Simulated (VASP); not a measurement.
Here is a VASP 6.6.1 calculation.

The input INCAR:

```
PREC = Accurate ; ENCUT = 600
EDIFF = 1E-6 ; ISMEAR = 0
SIGMA = 0.1 ; LREAL = F
LASPH = T ; NELM = 120
ALGO = Normal ; ISIF = 2
LWAVE = F ; LCHARG = F
GGA = CA ; NBANDS = 12
GGA_COMPAT = F
```

File KPOINTS:

```
Automatic mesh
0
Gamma
  20 20 20
```

Contents of POSCAR:

```
Cu
1.0
    0.0000000000      1.7385203325      1.7385203325
    1.7385203325      0.0000000000      1.7385203325
    1.7385203325      1.7385203325      0.0000000000
Cu
1
Direct
    0.0000000000      0.0000000000      0.0000000000
```

Potentials or basis: VASP PAW LDA potentials, release 64 (Cu).

The run is started by

```bash
$ cat potpaw_LDA.64/Cu/POTCAR > POTCAR
$ mpirun -np 1 vasp_std > vasp.out
```

Q: What does it give for the pressure?

A: 8.2 GPa.

Q: What does it give for the band gap on the k mesh?

A: Zero (an odd number of electrons rules out a gap without spin polarisation).

Caveat: the cell stands under pressure.

The LDA single point behind this took 26 s of wall time on one MPI rank of Intel Xeon 8481C. The host was shared with other jobs.
